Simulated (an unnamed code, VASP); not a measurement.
**PbBrF in VASP and in the unnamed code**

```
Pb F Br
1.0
     4.13671    0.00000    0.00000
    -2.06835    3.58250    0.00000
     0.00000    0.00000   29.33774
Pb F Br
1 1 1
Direct
  0.00000 0.00000 0.31911
  0.33333 0.66667 0.34478
  0.66667 0.33333 0.25643
```

Alike in both runs: task single point; functional HSE06; k mesh 6 × 6 × 1; no spin polarisation.

|  | VASP | unnamed code |
| --- | --- | --- |
| version | VASP 6.6.1 | unnamed code |
| potentials or method | VASP PAW PBE potentials, release 64 (Pb_d, F, Br) | plane waves, PAW |
| plane-wave cutoff (eV) | 520 | 420 |
| occupations | gaussian, width 0.01 eV | fixed |
| valence electrons in the cell | 28 | 28 |

|  | VASP | unnamed code | unnamed code less VASP |
| --- | --- | --- | --- |
| gap on the k mesh at the Fermi level (eV) | 4.43 | 4.43 | -0.002 |
| rms of the force components (eV/Å) | 0.031 | 0.034 | +0.0030 |

Atom by atom the forces differ by 0.004 eV/Å (rms over components). The unnamed code's warnings: stress exchange threshold loose, stress scf threshold loose, xc potential rough in thin density.

Spin-orbit coupling is off throughout.

Run times:

- unnamed code: 171 s of wall time on 4 threads of an Arm Neoverse V2, started by `dft run input.yaml --threads 4 --pin off --max-ram 5529MiB --backend cpu --events-out ev --progress --plain --runs-dir out`.

Each run was timed once on a shared host, so it is rough. A time includes anything else that the run computed. The unnamed code was a development build.
